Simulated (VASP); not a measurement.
# GeS (Pnma) in VASP: settings compared

GeS is run at these levels: r2SCAN, LDA; tasks: single point, relaxation of cell and atoms.

All numbers are computed with VASP 6.6.1; they aren't measurements. Logs are shortened: lines on timing, memory, paths and dates and some standing lists are left out, and cuts for length are marked.

## (1) The cell of the first run

The structure is orthorhombic, space group Pnma (No. 62). Conventional cell: a = 10.826 Å, b = 3.589 Å, c = 4.548 Å, α = 90.00°, β = 90.00°, γ = 90.00°. Within 3.2 Å of Ge (site symmetry m) lie 3 S at 2.42 to 2.44 Å. S (site symmetry m) has 3 Ge at 2.42 to 2.44 Å within 3.2 Å.

## (2) Single point, r2SCAN

POSCAR reads:

```
GeS
1.0
   10.8256447540      0.0000000000      0.0000000000
    0.0000000000      3.5894447739      0.0000000000
    0.0000000000      0.0000000000      4.5479048202
Ge S
4 4
Direct
    0.1281737650      0.2500000000      0.1356548120
    0.3718262350      0.7500000000      0.6356548120
    0.6281737650      0.2500000000      0.3643451880
    0.8718262350      0.7500000000      0.8643451880
    0.8446313013      0.2500000000      0.5133591078
    0.6553686987      0.7500000000      0.0133591078
    0.3446313013      0.2500000000      0.9866408922
    0.1553686987      0.7500000000      0.4866408922
```

INCAR.step1 reads:

```
SYSTEM = GeS
ALGO = Normal
EDIFF = 1E-5
ENCUT = 550
GGA = PE
GGA_COMPAT = .False.
ISMEAR = -1
LASPH = .True.
LCHARG = .False.
LREAL = .False.
LWAVE = .True.
NBANDS = 50
NELM = 120
PREC = Accurate
SIGMA = 0.02
```

INCAR.step2 reads:

```
SYSTEM = GeS
ALGO = Normal
EDIFF = 1E-6
ENCUT = 550
GGA_COMPAT = .False.
ISIF = 2
ISMEAR = -1
ISTART = 1
LASPH = .True.
LCHARG = .False.
LMIXTAU = .True.
LREAL = .False.
LWAVE = .False.
METAGGA = R2SCAN
NBANDS = 50
NELM = 120
PREC = Accurate
SIGMA = 0.02
```

KPOINTS reads:

```
k-points
0
Gamma
  4 8 6
  0 0 0
```

Potentials or basis: VASP PAW PBE potentials, release 64 (Ge_d, S).

Command:

```console
$ cat potpaw_PBE.64/Ge_d/POTCAR potpaw_PBE.64/S/POTCAR > POTCAR
$ cp INCAR.step1 INCAR
$ mpirun -np 1 vasp_std > vasp.out
$ cp INCAR.step2 INCAR
$ mpirun -np 1 vasp_std > vasp.out
```

OUTCAR:

```text
SYSTEM = GeS
   EDIFF = 1E-6
   ENCUT = 550
   ISIF = 2
   ISMEAR = -1
   ISTART = 1
   LASPH = .True.
   LREAL = .False.
   METAGGA = R2SCAN
   NELM = 120
   PREC = Accurate

 ion  position               nearest neighbor table
   1  0.128  0.250  0.136-   8 2.42   8 2.42   7 2.44
   2  0.372  0.750  0.636-   7 2.42   7 2.42   8 2.44
   3  0.628  0.250  0.364-   6 2.42   6 2.42   5 2.44
   4  0.872  0.750  0.864-   5 2.42   5 2.42   6 2.44
   5  0.845  0.250  0.513-   4 2.42   4 2.42   3 2.44
   6  0.655  0.750  0.013-   3 2.42   3 2.42   4 2.44
   7  0.345  0.250  0.987-   2 2.42   2 2.42   1 2.44
   8  0.155  0.750  0.487-   1 2.42   1 2.42   2 2.44

  LATTYP: Found a simple orthorhombic cell.
 ALAT       =     3.5894447739
 B/A-ratio  =     1.2670218116
 C/A-ratio  =     3.0159663781

  Lattice vectors:

 A1 = (   0.0000000000,   3.5894447739,   0.0000000000)
 A2 = (   0.0000000000,   0.0000000000,   4.5479048202)
 A3 = (  10.8256447540,   0.0000000000,   0.0000000000)

Analysis of symmetry for initial positions (statically):
=====================================================================
 Subroutine PRICEL returns:
 Original cell was already a primitive cell.

 Routine SETGRP: Setting up the symmetry group for a
 simple orthorhombic supercell.

 Subroutine GETGRP returns: Found  8 space group operations
 (whereof  2 operations were pure point group operations)
 out of a pool of  8 trial point group operations.

The static configuration has the point symmetry S_2 .
 The point group associated with its full space group is D_2h.

Analysis of symmetry for dynamics (positions and initial velocities):
=====================================================================
 Subroutine PRICEL returns:
 Original cell was already a primitive cell.

 Routine SETGRP: Setting up the symmetry group for a
 simple orthorhombic supercell.

 Subroutine GETGRP returns: Found  8 space group operations
 (whereof  2 operations were pure point group operations)
 out of a pool of  8 trial point group operations.

The dynamic configuration has the point symmetry S_2 .
 The point group associated with its full space group is D_2h.

 Subroutine INISYM returns: Found  8 space group operations
 (whereof  2 operations are pure point group operations),
 and found     1 'primitive' translations

----------------------------------------------------------------------------------------

                                     Primitive cell

  volume of cell :     176.7227

  direct lattice vectors                    reciprocal lattice vectors
    10.825644754  0.000000000  0.000000000     0.092373251  0.000000000  0.000000000
     0.000000000  3.589444774  0.000000000     0.000000000  0.278594619  0.000000000
     0.000000000  0.000000000  4.547904820     0.000000000  0.000000000  0.219881471

  length of vectors
    10.825644754  3.589444774  4.547904820     0.092373251  0.278594619  0.219881471

  position of ions in fractional coordinates (direct lattice)
     0.128173765  0.250000000  0.135654812
     0.371826235  0.750000000  0.635654812
     0.628173765  0.250000000  0.364345188
     0.871826235  0.750000000  0.864345188
     0.844631301  0.250000000  0.513359108
     0.655368699  0.750000000  0.013359108
     0.344631301  0.250000000  0.986640892
     0.155368699  0.750000000  0.486640892

  ion indices of the primitive-cell ions
   primitive index   ion index
                 1           1
                 2           2
                 3           3
                 4           4
                 5           5
                 6           6
                 7           7
                 8           8

----------------------------------------------------------------------------------------

 KPOINTS: k-points

Automatic generation of k-mesh.
 Grid dimensions read from file:
 generate k-points for:    4    8    6

 Generating k-lattice:

  Cartesian coordinates                     Fractional coordinates (reciprocal lattice)
     0.023093313  0.000000000  0.000000000     0.250000000  0.000000000  0.000000000
     0.000000000  0.034824327  0.000000000     0.000000000  0.125000000  0.000000000
     0.000000000  0.000000000  0.036646912     0.000000000  0.000000000  0.166666667

  Length of vectors
     0.023093313  0.034824327  0.036646912

  Shift w.r.t. Gamma in fractional coordinates (k-lattice)
     0.000000000  0.000000000  0.000000000

 Subroutine IBZKPT returns following result:
 ===========================================

 Found     60 irreducible k-points:

 Following reciprocal coordinates:
            Coordinates               Weight
  0.000000  0.000000  0.000000      1.000000
  0.250000  0.000000  0.000000      2.000000
  0.500000  0.000000  0.000000      1.000000
  0.000000  0.125000  0.000000      2.000000
  0.250000  0.125000  0.000000      4.000000
  0.500000  0.125000  0.000000      2.000000
[... 16 lines left out ...]
  0.250000  0.250000  0.166667      8.000000
  0.500000  0.250000  0.166667      4.000000
 [... further k-points ...]
   k-points           NKPTS =     60   k-points in BZ     NKDIM =     60   number of bands    NBANDS=     50
   number of dos      NEDOS =    301   number of ions     NIONS =      8
   total plane-waves  NPLWV =  84672
   dimension x,y,z NGX =    84 NGY =   28 NGZ =   36
   dimension x,y,z NGXF=   168 NGYF=   56 NGZF=   72
   ions per type =               4   4
   NGX,Y,Z   is equivalent  to a cutoff of  12.90, 12.97, 13.16 a.u.
   NGXF,Y,Z  is equivalent  to a cutoff of  25.80, 25.94, 26.32 a.u.
 SYSTEM =  GeS
   PREC   = accura    normal or accurate (medium, high low for compatibility)
   ISTART =      1    job   : 0-new  1-cont  2-samecut
   ICHARG =      0    charge: 1-file 2-atom 10-const
   ISPIN  =      1    spin polarized calculation?
   LNONCOLLINEAR =      F non collinear calculations
   LSORBIT =      F    spin-orbit coupling
   LASPH  =      T    aspherical Exc in radial PAW
   ENCUT  =  550.0 eV  40.42 Ry    6.36 a.u.  20.70  6.86  8.70*2*pi/ulx,y,z
   NELM   =    120;   NELMIN=  2; NELMDL=  0     # of ELM steps
   EDIFF  = 0.1E-05   stopping-criterion for ELM
   LREAL  =      F    real-space projection
   EDIFFG = 0.1E-04   stopping-criterion for IOM
   NSW    =      0    number of steps for IOM
   IBRION =     -1    ionic relax: 0-MD 1-quasi-New 2-CG
   NFREE  =      0    steps in history (QN), initial steepest desc. (CG)
   ISIF   =      2    stress and relaxation
   ISYM   =      2    0-nonsym 1-usesym 2-fastsym
   POTIM  = 0.5000    time-step for ionic-motion
   TEBEG  =    0.0;   TEEND  =   0.0 temperature during run
   PSTRESS=    0.0 pullay stress
   NELECT =      80.0000    total number of electrons
   NUPDOWN=      -1.0000    fix difference up-down
   EMIN   =  10.00;   EMAX   =-10.00  energy-range for DOS
   EFERMI =   0.00;   METHOD = LEGACY
   ISMEAR =    -1;   SIGMA  =   0.02  broadening in eV -4-tet -1-fermi 0-gaus
   EFERMI_NEDOS =   21; number of points for ismear=-14 and -15
   IALGO  =     38    algorithm
   IMIX   =      4    mixing-type and parameters
     AMIX     =   0.40;   BMIX     =  1.00
     AMIX_MAG =   1.60;   BMIX_MAG =  1.00
  volume/ion in A,a.u.               =      22.09       149.07
  Fermi-wavevector in a.u.,A,eV,Ry     =   1.257016  2.375415 21.498407  1.580088
  Thomas-Fermi vector in A             =   2.390695
   LORBIT       =      0    0 simple, 1 ext, 2 COOP (PROOUT), +10 PAW based schemes
   METAGGA = R2SCAN    functional components
   LHFCALC =     F    Hartree Fock is set to
   AEXX    =    0.0000 exact exchange contribution
   IVDW    =     0    specifies the selected vdW correction
   LEPSILON=     F    determine dielectric tensor
   LRPA    =     F    only Hartree local field effects (RPA)
 non-spin polarized calculation
  energy-cutoff  :      550.00
  volume of cell :      176.72
 maximum number of plane-waves:      5210
 NGX is ok and might be reduce to    84

 number of electron      79.9999990 magnetization

 Free energy of the ion-electron system (eV)
  ---------------------------------------------------
  ext. energy  EPLUGINS =         0.00000000
  ---------------------------------------------------
  free energy    TOTEN  =       -89.59943581 eV

  energy without entropy =      -89.59943581  energy(sigma->0) =      -89.59943581

 E-fermi :   4.6871     XC(G=0): -10.3469

 val. band max:        4.2517342666   @ k =   0.0000   0.0000   0.0000
 cond. band min:       5.6083739880   @ k =   0.0000   0.0000   0.0000
 fundamental gap:      1.3566397214
 Fermi energy:         4.6870581414

 k-point     1 :       0.0000    0.0000    0.0000
  band No.  band energies     occupation
      1     -20.9754      2.00000
      2     -20.9731      2.00000
      3     -20.9658      2.00000
      4     -20.9641      2.00000
      5     -20.9604      2.00000
      6     -20.9597      2.00000
[... 42 lines left out ...]
     49      10.1007      0.00000
     50      10.4396      0.00000

 k-point     2 :       0.2500    0.0000    0.0000
  band No.  band energies     occupation
      1     -20.9751      2.00000
      2     -20.9735      2.00000
      3     -20.9655      2.00000
      4     -20.9643      2.00000
      5     -20.9604      2.00000
      6     -20.9599      2.00000
[... 42 lines left out ...]
     49      10.1551      0.00000
     50      10.1859      0.00000

 k-point     3 :       0.5000    0.0000    0.0000
  band No.  band energies     occupation
      1     -20.9744      2.00000
      2     -20.9744      2.00000
      3     -20.9649      2.00000
      4     -20.9649      2.00000
      5     -20.9601      2.00000
      6     -20.9601      2.00000
[... 42 lines left out ...]
     49       9.8229      0.00000
     50       9.8229      0.00000

 k-point     4 :       0.0000    0.1250    0.0000
  band No.  band energies     occupation
      1     -20.9734      2.00000
      2     -20.9714      2.00000
      3     -20.9637      2.00000
      4     -20.9628      2.00000
      5     -20.9611      2.00000
      6     -20.9610      2.00000
[... 999 lines left out ...]
 k-point    23 :       0.2500    0.2500    0.1667
  band No.  band energies     occupation
      1     -20.9696      2.00000
      2     -20.9690      2.00000
      3     -20.9657      2.00000
      4     -20.9653      2.00000
      5     -20.9592      2.00000
      6     -20.9589      2.00000
[... 42 lines left out ...]
     49       9.0582      0.00000
     50       9.7011      0.00000

 k-point    24 :       0.5000    0.2500    0.1667
  band No.  band energies     occupation
      1     -20.9693      2.00000
      2     -20.9693      2.00000
      3     -20.9655      2.00000
      4     -20.9655      2.00000
      5     -20.9591      2.00000
      6     -20.9591      2.00000
[... 42 lines left out ...]
     49       9.3280      0.00000
     50       9.3280      0.00000

 [... further k-points ...]

------------------------ aborting loop because EDIFF is reached ----------------------------------------

  FORCE on cell =-STRESS in cart. coord.  units (eV):
  Direction    XX          YY          ZZ          XY          YZ          ZX
  --------------------------------------------------------------------------------------
  -------------------------------------------------------------------------------------
  Total        0.0391464     -0.0100126      0.0401536      0.0000000     -0.0000000      0.0000000
  in kB        0.3549033     -0.0907747      0.3640347      0.0000000     -0.0000000      0.0000000
  external PRESSURE =       0.2093878 kB  Pullay stress =       0.0000000 kB

 VOLUME and BASIS-vectors are now :
 -----------------------------------------------------------------------------
  energy-cutoff  :      550.00
  volume of cell :      176.72
      direct lattice vectors                 reciprocal lattice vectors
    10.825644754  0.000000000  0.000000000     0.092373251  0.000000000  0.000000000
     0.000000000  3.589444774  0.000000000     0.000000000  0.278594619  0.000000000
     0.000000000  0.000000000  4.547904820     0.000000000  0.000000000  0.219881471

 POSITION                                       TOTAL-FORCE (eV/Angst)
 -----------------------------------------------------------------------------------
      1.38756      0.89736      0.61695        -0.002964     -0.000000     -0.001854
      4.02526      2.69208      2.89090         0.002964     -0.000000     -0.001854
      6.80039      0.89736      1.65701        -0.002964     -0.000000      0.001854
      9.43808      2.69208      3.93096         0.002964      0.000000      0.001854
      9.14368      0.89736      2.33471         0.000312      0.000000     -0.006115
      7.09479      2.69208      0.06076        -0.000312      0.000000     -0.006115
      3.73086      0.89736      4.48715         0.000312      0.000000      0.006115
      1.68197      2.69208      2.21320        -0.000312      0.000000      0.006115
 -----------------------------------------------------------------------------------
    total drift:                                0.000000     -0.000000     -0.000000

  FREE ENERGIE OF THE ION-ELECTRON SYSTEM (eV)
  ---------------------------------------------------
  free  energy   TOTEN  =       -89.5994358087 eV

  energy  without entropy=      -89.5994358087  energy(sigma->0) =      -89.59943581
```

It took 54 min on 1 thread of Oxide Virtual Turin-like, shared host; peak memory 0.56 GiB.

Results:

```yaml
Free_energy: -89.5994 eV
Pressure: 0.0 GPa
Largest_force: 0.006 eV/Å
Band_gap_on_the_k_mesh: 1.36 eV
```

Forces in eV/Å, atoms in the order of the input:
```
Ge  -0.003  0.000 -0.002
Ge   0.003  0.000 -0.002
Ge  -0.003  0.000  0.002
Ge   0.003  0.000  0.002
S    0.000  0.000 -0.006
S    0.000  0.000 -0.006
S    0.000  0.000  0.006
S    0.000  0.000  0.006
```

Levels at points of the mesh, in eV from the valence-band top:
```tsv
k point	band 37	band 38	band 39	band 40	band 41	band 42	band 43	band 44
(0.00, 0.00, 0.00)	-1.93	-1.06	-0.99	0.00	1.36	2.44	2.87	3.15
(0.50, 0.00, 0.00)	-2.08	-2.08	-0.47	-0.47	2.30	2.30	2.74	2.74
(0.00, 0.50, 0.00)	-1.83	-1.83	-1.39	-1.39	1.54	1.54	1.79	1.79
(0.50, 0.50, 0.00)	-1.74	-1.74	-1.74	-1.74	1.85	1.85	1.85	1.85
(0.00, 0.00, 0.50)	-1.30	-1.30	-0.46	-0.46	2.06	2.06	2.70	2.70
(0.50, 0.00, 0.50)	-1.18	-1.18	-0.47	-0.47	2.07	2.07	2.54	2.54
(0.00, 0.50, 0.50)	-2.02	-2.02	-1.42	-1.42	3.18	3.18	3.23	3.23
(0.50, 0.50, 0.50)	-1.53	-1.53	-1.53	-1.53	3.02	3.02	3.02	3.02
```

Caveat: the PAW data sets were made with another functional, which shifts forces and pressure a little.

## (3) Relaxation of cell and atoms, LDA

This run uses another cell than the first one, of 20.54 Å³/atom.

INCAR reads:

```
PREC = Accurate
ENCUT = 500
EDIFF = 1E-7
ISMEAR = -1
SIGMA = 0.02
LREAL = F
LASPH = T
NELM = 120
ALGO = Normal
ISIF = 3
LWAVE = F
LCHARG = F
GGA = CA
IBRION = 2
NSW = 80
EDIFFG = -0.01
GGA_COMPAT = F
NELMIN = 4
```

KPOINTS reads:

```
Automatic mesh
0
Gamma
  4 8 6
```

POSCAR reads:

```
GeS
1.0
   10.4810000000      0.0000000000      0.0000000000
    0.0000000000      3.6460000000      0.0000000000
    0.0000000000      0.0000000000      4.2990000000
Ge S
4 4
Direct
    0.1221000000      0.2500000000      0.1277000000
    0.3779000000      0.7500000000      0.6277000000
    0.6221000000      0.2500000000      0.3723000000
    0.8779000000      0.7500000000      0.8723000000
    0.8495000000      0.2500000000      0.5023000000
    0.6505000000      0.7500000000      0.0023000000
    0.3495000000      0.2500000000      0.9977000000
    0.1505000000      0.7500000000      0.4977000000
```

Potentials or basis: VASP PAW LDA potentials, release 64 (Ge_d, S).

Command:

```console
$ cat potpaw_LDA.64/Ge_d/POTCAR potpaw_LDA.64/S/POTCAR > POTCAR
$ mpirun -np 1 vasp_std > vasp.out
```

Wall time 72 min (1 thread of Oxide Virtual Turin-like, shared host); peak memory 0.4 GiB.

Results (log left out):

```
Free energy                           : -41.8998 eV
Relaxed volume                        : 18.97 Å³/atom
Relaxed cell                          : a = 10.182 Å, b = 3.642 Å, c = 4.093 Å, α = 90.00°, β = 90.00°, γ = 90.00°
Space group after relaxing (to 0.1 Å) : Pnma (No. 62)
Energy gained by relaxing             : 14.5 meV/atom
Ionic steps                           : 14
Pressure after relaxing               : 0.0 GPa
Largest force after relaxing          : 0.008 eV/Å
Band gap on the k mesh                : 0.72 eV (least direct gap 1.01 eV)
```

Forces on the atoms (eV/Å):
```
Ge   0.005  0.000 -0.006
Ge  -0.005  0.000 -0.006
Ge   0.005  0.000  0.006
Ge  -0.005  0.000  0.006
S    0.006  0.000 -0.006
S   -0.006  0.000 -0.006
S    0.006  0.000  0.006
S   -0.006  0.000  0.006
```

The path:
```csv
step,energy change (eV),largest force (eV/Å),pressure (GPa),volume (Å³)
1,0.0000,0.0326,-2.68,164.28
2,-0.0508,0.3550,0.76,156.24
3,-0.0551,0.2704,0.00,157.92
4,-0.0750,0.1990,-0.03,156.55
5,-0.0996,0.0913,0.20,152.50
6,-0.1109,0.0579,-0.18,152.36
7,-0.1124,0.0779,-0.37,152.28
8,-0.1139,0.0489,0.49,150.56
9,-0.1155,0.0278,0.14,151.28
10,-0.1158,0.0155,-0.05,151.67
11,-0.1158,0.0150,-0.01,151.56
12,-0.1160,0.0108,0.01,151.57
13,-0.1161,0.0145,0.06,151.60
14,-0.1162,0.0085,-0.03,151.76
```

Final structure:
```
Ge S
1.0
    10.18183    0.00000    0.00000
     0.00000    3.64159    0.00000
     0.00000    0.00000    4.09301
Ge S
4 4
Direct
  0.11800 0.25000 0.11971
  0.38200 0.75000 0.61971
  0.61800 0.25000 0.38029
  0.88200 0.75000 0.88030
  0.85284 0.25000 0.49304
  0.64716 0.75000 0.99304
  0.35284 0.25000 0.00696
  0.14716 0.75000 0.50696
```

Levels at points of the mesh, in eV from the valence-band top:
| k point | band 36 | band 37 | band 38 | band 39 | band 40 | band 41 | band 42 | band 43 | band 44 | band 45 |
| --- | --- | --- | --- | --- | --- | --- | --- | --- | --- | --- |
| (0.00, 0.00, 0.00) | -2.23 | -1.82 | -1.05 | -0.98 | -0.30 | 0.72 | 2.56 | 2.72 | 3.00 | 3.10 |
| (0.50, 0.00, 0.00) | -2.48 | -2.16 | -2.16 | -0.55 | -0.55 | 2.26 | 2.26 | 2.65 | 2.65 | 4.02 |
| (0.00, 0.50, 0.00) | -2.34 | -1.38 | -1.38 | -1.15 | -1.15 | 1.21 | 1.21 | 1.59 | 1.59 | 1.90 |
| (0.50, 0.50, 0.00) | -2.69 | -1.53 | -1.53 | -1.53 | -1.53 | 1.70 | 1.70 | 1.70 | 1.70 | 2.31 |
| (0.00, 0.00, 0.50) | -1.69 | -0.98 | -0.98 | -0.27 | -0.27 | 1.46 | 1.46 | 2.10 | 2.10 | 2.47 |
| (0.50, 0.00, 0.50) | -2.35 | -0.71 | -0.71 | -0.27 | -0.27 | 1.35 | 1.35 | 2.18 | 2.18 | 2.36 |
| (0.00, 0.50, 0.50) | -3.83 | -2.66 | -2.66 | -1.69 | -1.69 | 3.03 | 3.03 | 3.38 | 3.38 | 4.97 |
| (0.50, 0.50, 0.50) | -4.61 | -1.69 | -1.69 | -1.69 | -1.69 | 2.59 | 2.59 | 2.59 | 2.59 | 5.18 |
